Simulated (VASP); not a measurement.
Write the native input for VASP 6.6.1 that does the following.

- Task: single point
- Functional: r2SCAN
- Potentials or basis: VASP PAW PBE potentials, release 64 (Tl_d)
- Cutoff: 520 eV
- k mesh: 14 × 14 × 14
- Occupations: gaussian, width 0.1 eV
- Spin: no spin polarisation
- Dipole correction: no
- Further INCAR settings: ALGO = Normal; EDIFF = 1e-07; NBANDS = 20

Crystal: Tl.

```xyz
2
Lattice="4.0336 0.0000 0.0000 0.0000 4.0336 0.0000 0.0000 0.0000 3.7560" Properties=species:S:1:pos:R:3 pbc="T T T"
Tl    0.0000    0.0000    0.0000
Tl    2.0168    2.0168    1.8780
```

This cell differs from its parent crystal: biaxial strain in the a-b plane: +3.0 %, then relaxed in part.

The input as run:

POSCAR

```
Tl
1.0
    4.0336238114      0.0000000000      0.0000000000
    0.0000000000      4.0336238114      0.0000000000
    0.0000000000      0.0000000000      3.7559548686
Tl
2
Direct
    0.0000000000      0.0000000000      0.0000000000
    0.5000000000      0.5000000000      0.5000000000
```

INCAR.step1

```
SYSTEM = Tl
  ALGO = Normal
  EDIFF = 1E-4
  ENCUT = 520
  GGA = PE
  ISMEAR = 0
  LASPH = .True.
  LCHARG = .False.
  LREAL = .False.
  LWAVE = .True.
  NBANDS = 20
  NELM = 60
  PREC = Accurate
  SIGMA = 0.1
```

INCAR.step2

```
SYSTEM = Tl
  ALGO = Normal
  EDIFF = 1E-7
  ENCUT = 520
  ISIF = 2
  ISMEAR = 0
  ISTART = 1
  LASPH = .True.
  LCHARG = .True.
  LELF = .True.
  LMIXTAU = .True.
  LREAL = .False.
  LVHAR = .True.
  LWAVE = .False.
  METAGGA = R2SCAN
  NBANDS = 20
  NELM = 60
  PREC = Accurate
  SIGMA = 0.1
```

KPOINTS

```
k-points
0
Gamma
  14 14 14
  0 0 0
```

Potentials or basis: VASP PAW PBE potentials, release 64 (Tl_d).

Command:

```console
$ cat potpaw_PBE.64/Tl_d/POTCAR > POTCAR
$ cp INCAR.step1 INCAR
$ mpirun -np 1 vasp_std > vasp.out
$ cp INCAR.step2 INCAR
$ mpirun -np 1 vasp_std > vasp.out
```

Results of the run:

```json
{
 "Pressure": "-0.6 GPa",
 "Band gap on the k mesh": "zero (bands 13 and 14 overlap by 6.39 eV)"
}
```

Caveat: the cell differs from its parent crystal (biaxial strain in the a-b plane: +3.0 %, then relaxed in part); the PAW data sets were made with another functional, which shifts forces and pressure a little; spin-orbit coupling is left out, which moves the levels of the heavy elements.

Run time: 13 min on 1 thread of Intel(R) Xeon(R) Platinum 8259CL CPU @ 2.50GHz (Skylake/Cascade Lake), with other jobs on the host, peak memory 0.38 GiB.
